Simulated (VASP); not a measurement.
A run of VASP 6.6.1 is set up as follows.

File INCAR:

```
SYSTEM = Li
PREC = Accurate
ENCUT = 750
EDIFF = 1E-6
ISMEAR = -1
SIGMA = 0.15
LREAL = .False.
LASPH = .True.
NELM = 120
ALGO = Normal
ISIF = 2
LWAVE = .False.
LCHARG = .True.
LELF = .True.
LVHAR = .True.
NBANDS = 8
GGA_COMPAT = .False.
```

The input KPOINTS:

```
Automatic mesh
0
Gamma
  12 12 12
  0 0 0
```

POSCAR

```
Li
1.0
    0.0000000000      2.2321681324      2.1428814071
    2.2321681324      0.0000000000      2.1428814071
    2.2321681324      2.2321681324      0.0000000000
Li
1
Direct
    0.0000000000      0.0000000000      0.0000000000
```

Potentials or basis: VASP PAW LDA potentials, release 64 (Li_sv).

Command:

```console
$ cat potpaw_LDA.64/Li_sv/POTCAR > POTCAR
$ mpirun -np 1 vasp_std > vasp.out
```

Task: What does it give for the pressure?

Result: -1.6 GPa.

Task: Predict the band gap on the k mesh.

Result: Zero (an odd number of electrons rules out a gap without spin polarisation).

Stress tensor (GPa, compression positive):
```
-1.59  0.00  0.00
 0.00 -1.59  0.00
 0.00  0.00 -1.49
```

Timing: the LDA single point behind this took 33 s on one MPI rank of Intel Xeon 8481C. The host was shared, so the time is rough.
